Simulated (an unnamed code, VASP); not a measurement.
# SrTiO3 in VASP and in the unnamed code

```xyz
5
Lattice="3.9364 0.0000 0.0000 0.0000 3.9364 0.0000 0.0000 0.0000 3.9364" Properties=species:S:1:pos:R:3 pbc="T T T"
Sr    0.0000    0.0000    0.0000
Ti    1.9682    1.9682    1.9682
O     1.9682    0.0000    1.9682
O     1.9682    1.9682    0.0000
O     0.0000    1.9682    1.9682
```

Alike in both runs: functional PBE; k mesh 8 × 8 × 8; occupations gaussian, width 0.02 eV; no spin polarisation.

The unnamed code relaxed the structure, and its values are those at the end. VASP's run is a single point on that final structure, the one shown.

|  | VASP | unnamed code |
| --- | --- | --- |
| version | VASP 6.6.1 | unnamed code |
| potentials or method | VASP PAW PBE potentials, release 64 (Sr_sv, Ti_sv, O) | scalar-relativistic, plane waves, PAW |
| plane-wave cutoff (eV) | 520 | 420 |
| valence electrons in the cell | 40 | 40 |

VASP gave:

| Quantity | Value |
| --- | --- |
| gap on the k mesh at the Fermi level (eV) | 1.81 |
| least direct gap on the mesh (eV) | 2.18 |
| pressure (GPa) | 0.7 |

Question: Estimate the unnamed code's values.

Answer: gap on the k mesh at the Fermi level (eV): 1.84; least direct gap on the mesh (eV): 2.20; pressure (GPa): 0.0.

Cost of the runs:

- unnamed code: 18 s of wall time on 8 threads of an AMD EPYC (Zen 3), started by `dft run input.yaml --threads 8 --pin off --max-ram 20480MiB --backend cpu --events-out ev --progress --plain --runs-dir out`.

Each time is that of a single run on a host shared with other jobs, which can slow it. The unnamed code's time covers its whole relaxation, of 6 steps. The unnamed code was a development build. These times show the scale of the cost.
